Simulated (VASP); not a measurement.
A run of VASP 6.6.1 is set up as follows.

File INCAR:

```
PREC     = Accurate       # precision mode
ENCUT    = 600            # plane-wave cutoff, eV
EDIFF    = 1E-6           # SCF threshold, eV
ISMEAR   = -1             # smearing method
SIGMA    = 0.018          # smearing width, eV
LREAL    = False          # projectors in reciprocal space
LASPH    = True           # aspherical terms in the spheres
NELM     = 120            # most SCF steps
ALGO     = Normal         # electronic algorithm
ISIF     = 2              # what is computed and relaxed
LWAVE    = False          # write WAVECAR
LCHARG   = False          # write CHGCAR
GGA      = PE             # functional
NBANDS   = 13             # bands
GGA_COMPAT= False
```

Contents of KPOINTS:

```
Automatic mesh
0
Gamma
  10 10 10
```

File POSCAR:

```
O
1.0
    0.0000000000      2.1708564400      2.1708564400
    2.1708564400      0.0000000000      2.1708564400
    2.1708564400      2.1708564400      0.0000000000
O
2
Direct
    0.2500000000      0.2500000000      0.2500000000
    0.0000000000      0.0000000000      0.0000000000
```

Potentials or basis: VASP PAW PBE potentials, release 64 (O).

The run is started by

```sh
$ cat potpaw_PBE.64/O/POTCAR > POTCAR
$ mpirun -np 1 vasp_std > vasp.out
```

Q: Predict the band gap on the k mesh.

A: Zero (bands 6 and 7 overlap by 1.13 eV).

Q: Estimate the pressure.

A: 5.5 GPa.

Caveat: the cell stands under pressure.

Cost: the PBE single point behind this (2 atoms in its input) took 14 s on one MPI rank of Intel Xeon Platinum 8259CL (Skylake/Cascade Lake). The host was shared, so the time is rough.
